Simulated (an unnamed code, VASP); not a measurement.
## Sc2InAs3: VASP beside the unnamed code

```
Sc In As
1.0
     6.79872    0.00000    0.00000
    -3.39936    5.88786    0.00000
     0.00000    0.00000    6.66152
Sc In As
4 2 6
Direct
  0.33333 0.66667 0.00000
  0.66667 0.33333 0.50000
  0.66667 0.33333 0.00000
  0.33333 0.66667 0.50000
  0.00000 0.00000 0.00000
  0.00000 0.00000 0.50000
  0.35304 0.00000 0.25000
  0.35304 0.35304 0.75000
  0.00000 0.35304 0.25000
  0.64696 0.00000 0.75000
  0.64696 0.64696 0.25000
  0.00000 0.64696 0.75000
```

Change from the starting cell: species swapped into the LaSi2Ru3 type (P6_3/m, No. 176).

Alike in both runs: functional PBE; k mesh 6 × 6 × 6; occupations gaussian, width 0.1 eV; no spin polarisation.

The unnamed code relaxed the structure, and its values are those at the end. VASP's run is a single point on that final structure, the one shown.

```csv
,VASP,unnamed code
version,VASP 6.6.1,unnamed code
potentials or method,"VASP PAW PBE potentials, release 64 (Sc_sv, In_d, As)","scalar-relativistic, plane waves, PAW"
plane-wave cutoff (eV),520,420
valence electrons in the cell,100,160
```

|  | VASP | unnamed code | unnamed code less VASP |
| --- | --- | --- | --- |
| gap on the k mesh at the Fermi level (eV) | none | none | - |
| pressure (GPa) | 0.2 | 0.0 | -0.19 |

A gap of «none» marks a metal or a gap that the smearing closes. VASP's potentials hold 100 valence electrons a cell and the unnamed code's 160, so a difference there can come from the potentials and not from the codes.

Run times:

|  | VASP | unnamed code |
| --- | --- | --- |
| wall time | not given | 150 s |
| run on | 1 core | 1 thread |
| processor | Intel Xeon Platinum 8488C (Sapphire Rapids) | Arm Neoverse V2 |
| launch command | `mpirun -np 1 vasp_std > vasp.out` | `dft run input.yaml --threads 1 --pin off --max-ram 2560MiB --backend cpu --events-out ev --progress --plain --runs-dir out` |

Each time is that of a single run on a host shared with other jobs, which can slow it. The unnamed code's time covers its whole relaxation, of 4 steps. The unnamed code was a development build.
